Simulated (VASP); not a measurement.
# Si3Ge (P-4m2) in VASP: a series of runs, part 2 of 2

VASP 6.6.1. Earlier steps stand in the parts before.

## 3. Single point, HSE06 (epitaxial xy strain -0.8%)

File POSCAR:

```
Si3Ge
1.0
    3.8585470850      0.0000000000      0.0000000000
    0.0000000000      3.8585470850      0.0000000000
    0.0000000000      0.0000000000      5.5139524886
Si Ge
3 1
Direct
    0.5000000000      0.0000000000      0.7548009297
    0.5000000000      0.5000000000      0.0000000000
    0.0000000000      0.5000000000      0.2451990703
    0.0000000000      0.0000000000      0.5000000000
```

File INCAR.step1:

```
PREC     = Accurate       # precision mode
ENCUT    = 520            # plane-wave cutoff, eV
EDIFF    = 1E-5           # SCF threshold, eV
ISMEAR   = 0              # smearing method
SIGMA    = 0.01           # smearing width, eV
LREAL    = False          # projectors in reciprocal space
LASPH    = True           # aspherical terms in the spheres
NELM     = 80             # most SCF steps
ALGO     = Normal         # electronic algorithm
ISIF     = 2              # what is computed and relaxed
LWAVE    = True           # write WAVECAR
LCHARG   = False          # write CHGCAR
NBANDS   = 21             # bands
GGA      = PE             # functional
```

File INCAR.step2:

```
PREC     = Accurate       # precision mode
ENCUT    = 520            # plane-wave cutoff, eV
EDIFF    = 1E-7           # SCF threshold, eV
ISMEAR   = 0              # smearing method
SIGMA    = 0.01           # smearing width, eV
LREAL    = False          # projectors in reciprocal space
LASPH    = True           # aspherical terms in the spheres
NELM     = 80             # most SCF steps
ALGO     = Normal         # electronic algorithm
ISIF     = 2              # what is computed and relaxed
LWAVE    = False          # write WAVECAR
LCHARG   = False          # write CHGCAR
GGA      = PE             # functional
LHFCALC  = True           # exact exchange
HFSCREEN = 0.2079         # screening, 1/A
PRECFOCK = Normal       
NBANDS   = 21             # bands
ISTART   = 1
```

File KPOINTS:

```
regular mesh
0
Gamma
  4 4 4
```

Potentials or basis: VASP PAW PBE potentials, release 64 (Si, Ge_d).

Started as:

```console
$ cat potpaw_PBE.64/Si/POTCAR potpaw_PBE.64/Ge_d/POTCAR > POTCAR
$ cp INCAR.step1 INCAR
$ mpirun -np 1 vasp_std > vasp.out
$ cp INCAR.step2 INCAR
$ mpirun -np 1 vasp_std > vasp.out
```

OUTCAR:

```text
PREC = Accurate
   ENCUT = 520
   EDIFF = 1E-7
   ISMEAR = 0
   LREAL = False
   LASPH = True
   NELM = 80
   ISIF = 2
   GGA = PE
   LHFCALC = True
   HFSCREEN = 0.2079
   PRECFOCK = Normal
   ISTART = 1

 ion  position               nearest neighbor table
   1  0.500  0.000  0.755-   2 2.36   2 2.36   4 2.39   4 2.39
   2  0.500  0.500  0.000-   1 2.36   3 2.36   1 2.36   3 2.36
   3  0.000  0.500  0.245-   2 2.36   2 2.36   4 2.39   4 2.39
   4  0.000  0.000  0.500-   1 2.39   3 2.39   3 2.39   1 2.39

  LATTYP: Found a simple tetragonal cell.
 ALAT       =     3.8585470850
 C/A-ratio  =     1.4290229890

  Lattice vectors:

 A1 = (   3.8585470850,   0.0000000000,   0.0000000000)
 A2 = (   0.0000000000,   3.8585470850,   0.0000000000)
 A3 = (   0.0000000000,   0.0000000000,   5.5139524886)

Analysis of symmetry for initial positions (statically):
=====================================================================
 Subroutine PRICEL returns:
 Original cell was already a primitive cell.

 Routine SETGRP: Setting up the symmetry group for a
[... 170 lines left out ...]
  free energy    TOTEN  =       -23.99720819 eV

  energy without entropy =      -23.99720819  energy(sigma->0) =      -23.99720819

 E-fermi :   5.4652     XC(G=0):  -7.9752

 val. band max:        5.3564474470   @ k =   0.0000   0.0000   0.0000
 cond. band min:       6.2326084944   @ k =   0.5000   0.5000   0.0000
 fundamental gap:      0.8761610474
 Fermi energy:         5.4651579878

 k-point     1 :       0.0000    0.0000    0.0000
  band No.  band energies     occupation
      1     -21.9581      2.00000
      2     -21.9528      2.00000
      3     -21.9528      2.00000
      4     -21.9303      2.00000
      5     -21.9203      2.00000
      6      -8.2182      2.00000
[... 421 lines left out ...]
     20      11.2402      0.00000
     21      11.2402      0.00000

------------------------ aborting loop because EDIFF is reached ----------------------------------------

  FORCE on cell =-STRESS in cart. coord.  units (eV):
  Direction    XX          YY          ZZ          XY          YZ          ZX
  --------------------------------------------------------------------------------------
  -------------------------------------------------------------------------------------
  Total        0.8445136      0.8445136     -0.4096169      0.0000000      0.0000000     -0.0000000
  in kB       16.4818737     16.4818737     -7.9942524      0.0000000      0.0000000     -0.0000000
  external PRESSURE =       8.3231650 kB  Pullay stress =       0.0000000 kB

 VOLUME and BASIS-vectors are now :
 -----------------------------------------------------------------------------
  energy-cutoff  :      520.00
  volume of cell :       82.09
      direct lattice vectors                 reciprocal lattice vectors
     3.858547085  0.000000000  0.000000000     0.259164908  0.000000000  0.000000000
     0.000000000  3.858547085  0.000000000     0.000000000  0.259164908  0.000000000
     0.000000000  0.000000000  5.513952489     0.000000000  0.000000000  0.181358110

 POSITION                                       TOTAL-FORCE (eV/Angst)
 -----------------------------------------------------------------------------------
      1.92927      0.00000      4.16194        -0.000000     -0.000000      0.048648
      1.92927      1.92927      0.00000         0.000000     -0.000000      0.000000
      0.00000      1.92927      1.35202        -0.000000     -0.000000     -0.048648
      0.00000      0.00000      2.75698        -0.000000      0.000000      0.000000
 -----------------------------------------------------------------------------------
    total drift:                                0.000000      0.000002     -0.000003

  FREE ENERGIE OF THE ION-ELECTRON SYSTEM (eV)
  ---------------------------------------------------
  free  energy   TOTEN  =       -23.9972081946 eV

  energy  without entropy=      -23.9972081946  energy(sigma->0) =      -23.99720819
```

OUTCAR.step1:

```text
PREC = Accurate
   ENCUT = 520
   EDIFF = 1E-5
   ISMEAR = 0
   LREAL = False
[... 653 lines left out ...]
      1.92927      0.00000      4.16194         0.000000     -0.000000      0.098489
      1.92927      1.92927      0.00000         0.000000      0.000000      0.000000
      0.00000      1.92927      1.35202        -0.000000     -0.000000     -0.098489
      0.00000      0.00000      2.75698         0.000000     -0.000000      0.000000
 -----------------------------------------------------------------------------------
    total drift:                               -0.000000      0.000000     -0.000000

  FREE ENERGIE OF THE ION-ELECTRON SYSTEM (eV)
  ---------------------------------------------------
  free  energy   TOTEN  =       -20.5679264165 eV

  energy  without entropy=      -20.5679264165  energy(sigma->0) =      -20.56792642
```

OSZICAR.step1:

```text
N       E                     dE             d eps       ncg     rms          rms(c)
DAV:   1     0.154601989140E+03    0.15460E+03   -0.12154E+04   923   0.195E+03
DAV:   2     0.772767252840E+00   -0.15383E+03   -0.14568E+03   838   0.503E+02
DAV:   3    -0.201131727417E+02   -0.20886E+02   -0.20684E+02   896   0.104E+02
DAV:   4    -0.208789546962E+02   -0.76578E+00   -0.76517E+00   926   0.213E+01
DAV:   5    -0.208964098984E+02   -0.17455E-01   -0.17454E-01   963   0.360E+00    0.641E+00
DAV:   6    -0.206681499615E+02    0.22826E+00   -0.11715E-01   866   0.196E+00    0.388E+00
DAV:   7    -0.205645050509E+02    0.10364E+00   -0.22548E-01   819   0.244E+00    0.260E-01
DAV:   8    -0.205668786194E+02   -0.23736E-02   -0.17001E-02   881   0.104E+00    0.149E-01
DAV:   9    -0.205678077472E+02   -0.92913E-03   -0.17582E-03   886   0.284E-01    0.824E-02
DAV:  10    -0.205678647829E+02   -0.57036E-04   -0.91861E-05   910   0.684E-02    0.444E-02
DAV:  11    -0.205679267607E+02   -0.61978E-04   -0.10164E-04   831   0.566E-02    0.153E-02
DAV:  12    -0.205679264165E+02    0.34419E-06   -0.21927E-06   543   0.158E-02
   1 F= -.20567926E+02 E0= -.20567926E+02  d E =-.340361E-19
```

It took 18 min on 1 thread of AMD EPYC 9R45 (Zen 5), shared host; peak memory 0.3 GiB.

What came out:

```
Free energy            : -23.9972 eV
Pressure               : 0.8 GPa
Largest force          : 0.049 eV/Å
Band gap on the k mesh : 0.88 eV (least direct gap 1.26 eV)
```

Forces in eV/Å, atoms in the order of the input:
```
Si   0.000  0.000  0.049
Si   0.000  0.000  0.000
Si   0.000  0.000 -0.049
Ge   0.000  0.000  0.000
```

Caveat: the cell differs from its parent crystal (epitaxial xy strain -0.8%); the PAW data sets were made with another functional, which shifts forces and pressure a little. A k mesh can miss the band edges.
